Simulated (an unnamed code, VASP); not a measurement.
**MnO2 in VASP and in the unnamed code**

The input INCAR:

```
ALGO = Normal
EDIFF = 1E-6
ENCUT = 700
GGA_COMPAT = False
ISIF = 2
ISMEAR = -1
ISPIN = 2
LASPH = True
LCHARG = False
LMAXMIX = 4
LORBIT = 11
LREAL = False
LWAVE = False
MAGMOM = 4 0 0
NBANDS = 24
NELM = 200
PREC = Accurate
SIGMA = 0.05
```

The input KPOINTS:

```
k-points
0
Gamma
  11 11 11
```

File POSCAR:

```
MnO2
1.0
    1.4564504782      0.8408820756      4.6738353618
   -1.4564504782      0.8408820756      4.6738353618
    0.0000000000     -1.6817641514      4.6738353618
Mn O
1 2
Direct
    0.0000000000      0.0000000000      0.0000000000
    0.7356355100      0.7356355100      0.7356355100
    0.2643644900      0.2643644900      0.2643644900
```

File input.yaml:

```yaml
crystal:
  lattice:
    - [1.4564504782, 0.8408820756, 4.6738353618]
    - [-1.4564504782, 0.8408820756, 4.6738353618]
    - [0.0, -1.6817641514, 4.6738353618]
  atoms:
    - { symbol: Mn, position: [0.0, 0.0, 0.0], spin: 4.0 }
    - { symbol: O, position: [0.73563551, 0.73563551, 0.73563551] }
    - { symbol: O, position: [0.26436449, 0.26436449, 0.26436449] }
hamiltonian:
  xc: lda
  pseudopotentials: { kind: paw }
magnetization:
  spin_polarized: true
kpoints:
  mp_grid: { grid: [11, 11, 11] }
scf:
  occupations: { method: fermi_dirac, width: 0.05 }
output:
  forces: true
  stress: true
  eigenvalues: true
  write_density: true
  write_potential: true
  elf: true
  volumetric_format: npy
```

Alike in both runs: task single point; functional LDA; k mesh 11 × 11 × 11; occupations fermi-dirac, width 0.05 eV; collinear spin.

```csv
,VASP,unnamed code
version,VASP 6.6.1,unnamed code
potentials or method,"VASP PAW LDA potentials, release 64 (Mn_sv, O)",unnamed-code PAW
plane-wave cutoff (eV),700,420
valence electrons in the cell,27,27
```

VASP gave:

* gap on the k mesh at the Fermi level (eV): 0.57
* least direct gap on the mesh (eV): 0.63
* pressure (GPa): -18.3
* traceless stress, the component that is largest in VASP (GPa): 4.96
* rms of the force components (eV/Å): 0.598
* net moment per atom (μB): 1.00
* size of the moment on the site where the two differ most (μB): 2.73

**Question.** What did the unnamed code give for the same quantities?

**Answer.** gap on the k mesh at the Fermi level (eV): 0.68; least direct gap on the mesh (eV): 0.75; pressure (GPa): -18.1; traceless stress, the component that is largest in VASP (GPa): 5.12; rms of the force components (eV/Å): 0.604; net moment per atom (μB): 1.00; size of the moment on the site where the two differ most (μB): 2.54.

LDA's correlation is that of Perdew and Zunger in VASP and of Perdew and Wang (1992) in the unnamed code. Site moments also hang on the region over which each program counts them. Atom by atom the forces differ by 0.006 eV/Å (rms over components).

Noted on the unnamed code's run: odd divisions of the mesh miss points on the zone boundary, where band edges often lie, so the gap on the mesh can be too wide.

How long it took:

- unnamed code: 10 s of wall time on 2 threads of an Intel Xeon Platinum 8259CL (Skylake/Cascade Lake), started by `dft run input.yaml --threads 2 --pin off --max-ram 5632MiB --backend cpu --events-out ev --progress --plain --runs-dir out`.

Each time is that of a single run on a host shared with other jobs, which can slow it. A time includes anything else that the run computed. The unnamed code was a development build.
